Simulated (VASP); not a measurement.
# NbSb in VASP: further runs

The runs below take NbSb through relaxation of shape and atoms at fixed volume, single point, with PBEsol.

Everything below comes from runs of VASP 6.6.1. Logs are shortened: lines on timing, memory, paths and dates and some standing lists are left out, and cuts for length are marked.

### Step 1. The cell of the first run

It takes space group P6_3mc (No. 186, hexagonal). The conventional cell has a = 3.154 Å, b = 3.154 Å, c = 10.121 Å, α = 90.00°, β = 90.00°, γ = 120.00°. Nb (site symmetry 3m) has 4 Sb at 2.80 to 2.90 Å and 6 Nb at 3.15 Å within 3.7 Å. Sb (site symmetry 3m) has 4 Nb at 2.80 to 2.90 Å and 6 Sb at 3.15 Å within 3.7 Å.

### Step 2. Relaxation of shape and atoms at fixed volume, PBEsol (21.80 Å³/atom)

Contents of INCAR:

```
PREC = Accurate
ENCUT = 600
EDIFF = 1E-7
ISMEAR = 0
SIGMA = 0.05
LREAL = False
LASPH = True
NELM = 60
ALGO = Normal
ISIF = 4
LWAVE = False
LCHARG = False
GGA = PS
IBRION = 2
NSW = 60
EDIFFG = -0.01
```

Contents of KPOINTS:

```
regular mesh
0
Gamma
  10 10 6
```

Contents of POSCAR:

```
NbSb
1.0
    3.1540018444      0.0000000000      0.0000000000
   -1.5770009222      2.7314457208      0.0000000000
    0.0000000000      0.0000000000     10.1213488643
Nb Sb
2 2
Direct
    0.6666666667      0.3333333333     -0.0488632132
    0.3333333333      0.6666666667      0.4511367868
    0.6666666667      0.3333333333      0.6740632132
    0.3333333333      0.6666666667      0.1740632132
```

Potentials or basis: VASP PAW PBE potentials, release 64 (Nb_sv, Sb).

Command:

```sh
$ cat potpaw_PBE.64/Nb_sv/POTCAR potpaw_PBE.64/Sb/POTCAR > POTCAR
$ mpirun -np 1 vasp_std > vasp.out
```

OUTCAR:

```text
PREC = Accurate
   ENCUT = 600
   EDIFF = 1E-7
   ISMEAR = 0
   LREAL = False
   LASPH = True
   NELM = 60
   ISIF = 4
   GGA = PS
   IBRION = 2
   NSW = 60
   EDIFFG = -0.01

 ion  position               nearest neighbor table
   1  0.667  0.333  0.951-   3 2.80   4 2.90   4 2.90   4 2.90
   2  0.333  0.667  0.451-   4 2.80   3 2.90   3 2.90   3 2.90
   3  0.667  0.333  0.674-   1 2.80   2 2.90   2 2.90   2 2.90
   4  0.333  0.667  0.174-   2 2.80   1 2.90   1 2.90   1 2.90

  LATTYP: Found a hexagonal cell.
 ALAT       =     3.1540018444
 C/A-ratio  =     3.2090497608

  Lattice vectors:

 A1 = (   3.1540018444,   0.0000000000,   0.0000000000)
 A2 = (  -1.5770009222,   2.7314457208,   0.0000000000)
 A3 = (   0.0000000000,   0.0000000000,  10.1213488643)

Analysis of symmetry for initial positions (statically):
=====================================================================
 Subroutine PRICEL returns:
 Original cell was already a primitive cell.

 Routine SETGRP: Setting up the symmetry group for a
 hexagonal supercell.

 Subroutine GETGRP returns: Found 12 space group operations
 (whereof  6 operations were pure point group operations)
 out of a pool of 24 trial point group operations.

The static configuration has the point symmetry C_3v.
 The point group associated with its full space group is C_6v.

Analysis of symmetry for dynamics (positions and initial velocities):
=====================================================================
 Subroutine PRICEL returns:
 Original cell was already a primitive cell.

 Routine SETGRP: Setting up the symmetry group for a
 hexagonal supercell.

 Subroutine GETGRP returns: Found 12 space group operations
 (whereof  6 operations were pure point group operations)
 out of a pool of 24 trial point group operations.

The dynamic configuration has the point symmetry C_3v.
 The point group associated with its full space group is C_6v.

 Subroutine INISYM returns: Found 12 space group operations
 (whereof  6 operations are pure point group operations),
 and found     1 'primitive' translations

----------------------------------------------------------------------------------------

                                     Primitive cell

  volume of cell :      87.1953

  direct lattice vectors                    reciprocal lattice vectors
     3.154001844  0.000000000  0.000000000     0.317057519  0.183053244  0.000000000
    -1.577000922  2.731445721  0.000000000     0.000000000  0.366106488  0.000000000
     0.000000000  0.000000000 10.121348864     0.000000000  0.000000000  0.098801060

  length of vectors
     3.154001844  3.154001844 10.121348864     0.366106488  0.366106488  0.098801060

  position of ions in fractional coordinates (direct lattice)
     0.666666667  0.333333333  0.951136787
     0.333333333  0.666666667  0.451136787
     0.666666667  0.333333333  0.674063213
     0.333333333  0.666666667  0.174063213

  ion indices of the primitive-cell ions
   primitive index   ion index
                 1           1
                 2           2
                 3           3
                 4           4

----------------------------------------------------------------------------------------

 KPOINTS: regular mesh

Automatic generation of k-mesh.
 Grid dimensions read from file:
 generate k-points for:   10   10    6

 Generating k-lattice:

  Cartesian coordinates                     Fractional coordinates (reciprocal lattice)
     0.031705752  0.018305324  0.000000000     0.100000000  0.000000000  0.000000000
     0.000000000  0.036610649  0.000000000     0.000000000  0.100000000  0.000000000
     0.000000000  0.000000000  0.016466843     0.000000000  0.000000000  0.166666667

  Length of vectors
     0.036610649  0.036610649  0.016466843

  Shift w.r.t. Gamma in fractional coordinates (k-lattice)
     0.000000000  0.000000000  0.000000000

 Subroutine IBZKPT returns following result:
 ===========================================

 Found     56 irreducible k-points:

 Following reciprocal coordinates:
            Coordinates               Weight
  0.000000  0.000000  0.000000      1.000000
  0.100000  0.000000  0.000000      6.000000
  0.200000  0.000000  0.000000      6.000000
  0.300000 -0.000000  0.000000      6.000000
  0.400000  0.000000  0.000000      6.000000
  0.500000 -0.000000  0.000000      3.000000
[... 16 lines left out ...]
  0.300000  0.100000  0.166667     24.000000
  0.400000  0.100000  0.166667     24.000000
 [... further k-points ...]
   k-points           NKPTS =     56   k-points in BZ     NKDIM =     56   number of bands    NBANDS=     22
   number of dos      NEDOS =    301   number of ions     NIONS =      4
   total plane-waves  NPLWV =  65856
   dimension x,y,z NGX =    28 NGY =   28 NGZ =   84
   dimension x,y,z NGXF=    56 NGYF=   56 NGZF=  168
   ions per type =               2   2
   NGX,Y,Z   is equivalent  to a cutoff of  14.76, 14.76, 13.80 a.u.
   NGXF,Y,Z  is equivalent  to a cutoff of  29.52, 29.52, 27.59 a.u.
 SYSTEM =  unknown system
   PREC   = accura    normal or accurate (medium, high low for compatibility)
   ISTART =      0    job   : 0-new  1-cont  2-samecut
   ICHARG =      2    charge: 1-file 2-atom 10-const
   ISPIN  =      1    spin polarized calculation?
   LNONCOLLINEAR =      F non collinear calculations
   LSORBIT =      F    spin-orbit coupling
   LASPH  =      T    aspherical Exc in radial PAW
   ENCUT  =  600.0 eV  44.10 Ry    6.64 a.u.   6.30  6.30 20.21*2*pi/ulx,y,z
   NELM   =     60;   NELMIN=  2; NELMDL= -5     # of ELM steps
   EDIFF  = 0.1E-06   stopping-criterion for ELM
   LREAL  =      F    real-space projection
   EDIFFG = -.1E-01   stopping-criterion for IOM
   NSW    =     60    number of steps for IOM
   IBRION =      2    ionic relax: 0-MD 1-quasi-New 2-CG
   NFREE  =      1    steps in history (QN), initial steepest desc. (CG)
   ISIF   =      4    stress and relaxation
   ISYM   =      2    0-nonsym 1-usesym 2-fastsym
   POTIM  = 0.5000    time-step for ionic-motion
   TEBEG  =    0.0;   TEEND  =   0.0 temperature during run
   PSTRESS=    0.0 pullay stress
   NELECT =      36.0000    total number of electrons
   NUPDOWN=      -1.0000    fix difference up-down
   EMIN   =  10.00;   EMAX   =-10.00  energy-range for DOS
   EFERMI =   0.00;   METHOD = LEGACY
   ISMEAR =     0;   SIGMA  =   0.05  broadening in eV -4-tet -1-fermi 0-gaus
   EFERMI_NEDOS =   21; number of points for ismear=-14 and -15
   IALGO  =     38    algorithm
   IMIX   =      4    mixing-type and parameters
     AMIX     =   0.40;   BMIX     =  1.00
     AMIX_MAG =   1.60;   BMIX_MAG =  1.00
  volume/ion in A,a.u.               =      21.80       147.11
  Fermi-wavevector in a.u.,A,eV,Ry     =   1.219021  2.303617 20.218440  1.486013
  Thomas-Fermi vector in A             =   2.354288
   LORBIT       =      0    0 simple, 1 ext, 2 COOP (PROOUT), +10 PAW based schemes
   GGA     = PS    functional components
   LHFCALC =     F    Hartree Fock is set to
   AEXX    =    0.0000 exact exchange contribution
   IVDW    =     0    specifies the selected vdW correction
   LEPSILON=     F    determine dielectric tensor
   LRPA    =     F    only Hartree local field effects (RPA)
 conjugate gradient relaxation of ions
 non-spin polarized calculation
 Gauss-broadening in eV      SIGMA  =   0.05
  energy-cutoff  :      600.00
  volume of cell :       87.20
 maximum number of plane-waves:      2932
 NGX is ok and might be reduce to    28
   NGX = 13   NGY = 13   NGZ = 41

--------------------------------------- Ionic step        1  -------------------------------------------

 number of electron      36.0000000 magnetization

 Free energy of the ion-electron system (eV)
  ---------------------------------------------------
  ext. energy  EPLUGINS =         0.00000000
  ---------------------------------------------------
  free energy    TOTEN  =       -29.62085959 eV

  energy without entropy =      -29.61105477  energy(sigma->0) =      -29.61595718

------------------------ aborting loop because EDIFF is reached ----------------------------------------

  FORCE on cell =-STRESS in cart. coord.  units (eV):
  Direction    XX          YY          ZZ          XY          YZ          ZX
  --------------------------------------------------------------------------------------
  -------------------------------------------------------------------------------------
  Total       -1.1888996     -1.1888996     -1.5580134      0.0000000      0.0000000      0.0000000
  in kB      -21.8455432    -21.8455432    -28.6278576      0.0000000      0.0000000      0.0000000
  external PRESSURE =     -24.1063146 kB  Pullay stress =       0.0000000 kB
[... 61 lines left out ...]
  energy  without entropy=      -29.6124560656  energy(sigma->0) =      -29.61722853

--------------------------------------- Ionic step        3  -------------------------------------------

 number of electron      36.0000000 magnetization

 Free energy of the ion-electron system (eV)
  ---------------------------------------------------
  ext. energy  EPLUGINS =         0.00000000
  ---------------------------------------------------
  free energy    TOTEN  =       -29.62206040 eV

  energy without entropy =      -29.61256641  energy(sigma->0) =      -29.61731340

 E-fermi :   9.9329     XC(G=0): -11.4074

 val. band max:        9.9324824441   @ k =   0.1000   0.0000   0.1667
 cond. band min:       9.9390942587   @ k =   0.3000  -0.0000   0.3333
 fundamental gap:      0.0066118146
 Fermi energy:         9.9329365624

 k-point     1 :       0.0000    0.0000    0.0000
  band No.  band energies     occupation
      1     -44.8867      2.00000
      2     -44.8866      2.00000
      3     -21.1258      2.00000
      4     -21.1191      2.00000
      5     -20.6273      2.00000
      6     -20.6273      2.00000
[... 574 lines left out ...]
      6     -21.0311      2.00000
[... 14 lines left out ...]
     21      11.9539      0.00000
     22      12.2730      0.00000

 [... further k-points ...]

------------------------ aborting loop because EDIFF is reached ----------------------------------------

  FORCE on cell =-STRESS in cart. coord.  units (eV):
  Direction    XX          YY          ZZ          XY          YZ          ZX
  --------------------------------------------------------------------------------------
  -------------------------------------------------------------------------------------
  Total       -1.1917883     -1.1917883     -1.1876910      0.0000000      0.0000000     -0.0000000
  in kB      -21.8986225    -21.8986225    -21.8233353      0.0000000      0.0000000     -0.0000000
  external PRESSURE =     -21.8735268 kB  Pullay stress =       0.0000000 kB
[... 19 lines left out ...]
  FREE ENERGIE OF THE ION-ELECTRON SYSTEM (eV)
  ---------------------------------------------------
  free  energy   TOTEN  =       -29.6220604014 eV

  energy  without entropy=      -29.6125664063  energy(sigma->0) =      -29.61731340

 reached required accuracy - stopping structural energy minimisation
```

Wall time 9.7 min (1 thread of Intel Xeon 8259CL, shared host); peak memory 0.32 GiB.

Results:

| Item | Value |
| --- | --- |
| Free energy | -29.6221 eV |
| Energy gained by relaxing | 0.3 meV/atom |
| Ionic steps | 3 |
| Pressure after relaxing | -2.2 GPa |
| Band gap on the k mesh | zero (bands 18 and 19 overlap by 1.10 eV) |

Forces in eV/Å, atoms in the order of the input:
```
Nb   0.000  0.000  0.003
Nb   0.000  0.000  0.003
Sb   0.000  0.000 -0.003
Sb   0.000  0.000 -0.003
```

Step by step:
| step | energy change (eV) | largest force (eV/Å) | pressure (GPa) | volume (Å³) |
| --- | --- | --- | --- | --- |
| 1 | 0.0000 | 0.0637 | -2.41 | 87.20 |
| 2 | -0.0011 | 0.0160 | -2.24 | 87.20 |
| 3 | -0.0012 | 0.0027 | -2.19 | 87.20 |

Final structure:
```yaml
crystal:
  lattice:
    - [3.15998, 0.00000, 0.00000]
    - [-1.57999, 2.73662, 0.00000]
    - [0.00000, 0.00000, 10.08309]
  atoms:
    - { symbol: Nb, position: [0.66667, 0.33333, 0.95152] }
    - { symbol: Nb, position: [0.33333, 0.66667, 0.45152] }
    - { symbol: Sb, position: [0.66667, 0.33333, 0.67368] }
    - { symbol: Sb, position: [0.33333, 0.66667, 0.17368] }
```

Caveat: the PAW data sets were made with another functional, which shifts forces and pressure a little; spin-orbit coupling is left out, which moves the levels of the heavy elements.

### Step 3. Relaxation of shape and atoms at fixed volume, PBEsol (22.23 Å³/atom)

This run uses another cell than the first one, of 22.23 Å³/atom.

Contents of INCAR:

```
SYSTEM = NbSb
PREC = Accurate
ENCUT = 600
EDIFF = 1E-7
ISMEAR = 0
SIGMA = 0.05
LREAL = .FALSE.
LASPH = .TRUE.
NELM = 80
ALGO = Normal
ISIF = 4
LWAVE = .FALSE.
LCHARG = .FALSE.
GGA = PS
IBRION = 2
NSW = 60
EDIFFG = -0.01
```

Contents of KPOINTS:

```
regular mesh
0
G
  10 10 6
  0 0 0
```

Contents of POSCAR:

```
NbSb
1.0
    3.1797684618      0.0000000000      0.0000000000
   -1.5898842309      2.7537602661      0.0000000000
    0.0000000000      0.0000000000     10.1532353428
Nb Sb
2 2
Direct
    0.6666666667      0.3333333333     -0.0484090866
    0.3333333333      0.6666666667      0.4515909134
    0.6666666667      0.3333333333      0.6736090866
    0.3333333333      0.6666666667      0.1736090866
```

Potentials or basis: VASP PAW PBE potentials, release 64 (Nb_sv, Sb).

Command:

```sh
$ cat potpaw_PBE.64/Nb_sv/POTCAR potpaw_PBE.64/Sb/POTCAR > POTCAR
$ mpirun -np 1 vasp_std > vasp.out
```

Wall time 6.1 min (1 thread of Intel Xeon 8259CL, shared host); peak memory 0.33 GiB.

Results (log left out):

```yaml
Free_energy: -29.5886 eV
Energy_gained_by_relaxing: 0.4 meV/atom
Ionic_steps: 3
Pressure_after_relaxing: -4.1 GPa
Largest_force_after_relaxing: 0.003 eV/Å
Band_gap_on_the_k_mesh: zero (bands 18 and 19 overlap by 1.04 eV)
```

Forces on the atoms (eV/Å):
```
Nb   0.000  0.000 -0.003
Nb   0.000  0.000 -0.003
Sb   0.000  0.000  0.003
Sb   0.000  0.000  0.003
```

The path:
```csv
step,energy change (eV),largest force (eV/Å),pressure (GPa),volume (Å³)
1,0.0000,0.0619,-4.37,88.90
2,-0.0012,0.0195,-4.20,88.90
3,-0.0014,0.0034,-4.10,88.90
```

Final structure:
```cif
data_structure
_symmetry_space_group_name_H-M 'P 1'
_symmetry_Int_Tables_number 1
_cell_length_a 3.1872
_cell_length_b 3.1872
_cell_length_c 10.1061
_cell_angle_alpha 90.000
_cell_angle_beta 90.000
_cell_angle_gamma 120.000
_cell_volume 88.90
loop_
_atom_site_label
_atom_site_type_symbol
_atom_site_fract_x
_atom_site_fract_y
_atom_site_fract_z
_atom_site_occupancy
Nb1 Nb 0.66667 0.33333 0.95205 1
Nb2 Nb 0.33333 0.66667 0.45205 1
Sb1 Sb 0.66667 0.33333 0.67315 1
Sb2 Sb 0.33333 0.66667 0.17315 1
```

Levels at points of the mesh, in eV from the Fermi level:
```
           k point  band 15  band 16  band 17  band 18  band 19  band 20  band 21  band 22
(0.00, 0.00, 0.00)     0.25     0.25     0.27     0.27     1.56     1.56     1.86     1.86
(0.50, 0.00, 0.00)    -1.98    -1.52    -0.55    -0.16     0.27     0.73     2.74     3.09
(0.00, 0.00, 0.50)     0.26     0.26     0.26     0.26     1.70     1.70     1.70     1.70
(0.50, 0.00, 0.50)    -1.87    -1.87     0.19     0.19     0.42     0.42     2.40     2.40
```

Caveat: the PAW data sets were made with another functional, which shifts forces and pressure a little; spin-orbit coupling is left out, which moves the levels of the heavy elements.

### Step 4. Single point, PBEsol (atom 3 (Sb) moved 0.02 Å along y)

Contents of INCAR:

```
PREC     = Accurate       # precision mode
ENCUT    = 520            # plane-wave cutoff, eV
EDIFF    = 1E-6           # SCF threshold, eV
ISMEAR   = 0              # smearing method
SIGMA    = 0.05           # smearing width, eV
LREAL    = F              # projectors in reciprocal space
LASPH    = T              # aspherical terms in the spheres
NELM     = 60             # most SCF steps
ALGO     = Normal         # electronic algorithm
ISIF     = 2              # what is computed and relaxed
LWAVE    = F              # write WAVECAR
LCHARG   = F              # write CHGCAR
GGA      = PS             # functional
NBANDS   = 26             # bands
```

Contents of KPOINTS:

```
Automatic mesh
0
Gamma
  10 10 6
```

Contents of POSCAR:

```
NbSb
1.0
    3.1332512315      0.0000000000      0.0000000000
   -1.5666256157      2.7134751629      0.0000000000
    0.0000000000      0.0000000000     10.0547591150
Nb Sb
2 2
Direct
    0.6666666667      0.3333333333     -0.0488632132
    0.3333333333      0.6666666667      0.4511367868
    0.6703519777      0.3407039554      0.6740632132
    0.3333333333      0.6666666667      0.1740632132
```

Command:

```sh
$ cat potpaw_PBE.64/Nb_sv/POTCAR potpaw_PBE.64/Sb/POTCAR > POTCAR
$ mpirun -np 1 vasp_std > vasp.out
```

Wall time 5.4 min (1 thread of Intel Xeon 8259CL, shared host); peak memory 0.45 GiB.

Results (log left out):

* Free energy: -29.6332 eV
* Pressure: 0.0 GPa
* Largest force: 0.030 eV/Å
* Band gap on the k mesh: zero (bands 18 and 19 overlap by 1.17 eV)

Forces on the atoms (eV/Å):
```
Nb   0.000 -0.010 -0.012
Nb   0.000  0.027 -0.013
Sb   0.000 -0.015  0.014
Sb   0.000 -0.003  0.012
```

Stress tensor (GPa, compression positive):
```
 0.04  0.00  0.00
 0.00  0.04 -0.16
 0.00 -0.16 -0.08
```

Levels at points of the mesh, in eV from the Fermi level:
| k point | band 16 | band 17 | band 18 | band 19 | band 20 | band 21 |
| --- | --- | --- | --- | --- | --- | --- |
| (0.00, 0.00, 0.00) | 0.27 | 0.29 | 0.30 | 1.68 | 1.70 | 1.99 |
| (0.50, 0.00, 0.00) | -1.66 | -0.64 | -0.09 | 0.24 | 0.84 | 2.83 |
| (0.00, 0.50, 0.00) | -1.65 | -0.66 | -0.10 | 0.25 | 0.83 | 2.84 |
| (0.00, 0.00, 0.50) | 0.28 | 0.28 | 0.29 | 1.82 | 1.83 | 1.83 |
| (0.50, 0.00, 0.50) | -2.02 | 0.27 | 0.27 | 0.39 | 0.40 | 2.42 |
| (0.00, 0.50, 0.50) | -2.01 | 0.26 | 0.27 | 0.37 | 0.40 | 2.42 |

Caveat: the cell differs from its parent crystal (atom 3 (Sb) moved 0.02 Å along y); the PAW data sets were made with another functional, which shifts forces and pressure a little; spin-orbit coupling is left out, which moves the levels of the heavy elements.

### Step 5. Summary

| task | cell | cutoff (eV) | gap on the mesh (eV) | pressure (GPa) |
| --- | --- | --- | --- | --- |
| relaxation of shape and atoms at fixed volume | relaxed from a = 3.154, b = 3.154, c = 10.121 Å, angles 90.0, 90.0, 120.0°, 4 atoms, atomic positions A | 600 | none | -2.2 |
| relaxation of shape and atoms at fixed volume | relaxed from a = 3.180, b = 3.180, c = 10.153 Å, angles 90.0, 90.0, 120.0°, 4 atoms, atomic positions B | 600 | none | -4.1 |
| single point | a = 3.133, b = 3.133, c = 10.055 Å, angles 90.0, 90.0, 120.0°, 4 atoms, atomic positions C | 520 | none | 0.0 |

Alike in all rows: level PBEsol; potentials or basis VASP PAW PBE potentials, release 64 (Nb_sv, Sb); no spin polarisation; k mesh 10 × 10 × 6; smearing gaussian 0.05 eV.

Caveats: the PAW data sets were made with another functional, which shifts forces and pressure a little; spin-orbit coupling is left out, which moves the levels of the heavy elements.

Absolute energies hang on the potentials; compare differences alone.
